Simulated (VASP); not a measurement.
Wanted: the native input for a VASP 6.6.1 run.

* Task: single point
* Functional: PBEsol
* Potentials or basis: VASP PAW PBE potentials, release 64 (Te, W_sv)
* Cutoff: 400 eV
* k mesh: 12 × 12 × 1
* Occupations: gaussian, width 0.04 eV
* Spin: no spin polarisation
* Dipole correction: yes
* Further INCAR settings: ALGO = Normal; EDIFF = 1e-06; NBANDS = 20; NELMDL = -8

The structure of Te2W lies in POSCAR:

```
Te2W
1.0
    3.4915253030      0.0000000000      0.0000000000
   -1.7457626515      3.0237496104      0.0000000000
    0.0000000000      0.0000000000     24.3000000000
Te W
2 1
Direct
    0.6666666667      0.3333333333      0.3148474382
    0.6666666667      0.3333333333      0.4638194303
    0.3333333333      0.6666666667      0.3892092243
```

The input as run:

INCAR

```
ALGO = Normal
DIPOL = 0.5 0.5 0.389
EDIFF = 1E-6
ENCUT = 400
GGA = PS
GGA_COMPAT = False
IDIPOL = 3
ISIF = 2
ISMEAR = 0
LASPH = True
LCHARG = False
LDIPOL = True
LREAL = False
LWAVE = False
NBANDS = 20
NELM = 120
NELMDL = -8
PREC = Accurate
SIGMA = 0.04
```

KPOINTS

```
k-points
0
Gamma
  12 12 1
```

Potentials or basis: VASP PAW PBE potentials, release 64 (Te, W_sv).

Command:

```bash
$ cat potpaw_PBE.64/Te/POTCAR potpaw_PBE.64/W_sv/POTCAR > POTCAR
$ mpirun -np 1 vasp_std > vasp.out
```

Results of the run:

| Property | Result |
| --- | --- |
| Largest force | 0.110 eV/Å |
| Band gap on the k mesh | 1.21 eV |

Caveat: the PAW data sets were made with another functional, which shifts forces and pressure a little; spin-orbit coupling is left out, which moves the levels of the heavy elements.

Run time: 100 s on 1 thread of Intel Xeon 8481C, with other jobs on the host, peak memory 0.3 GiB.
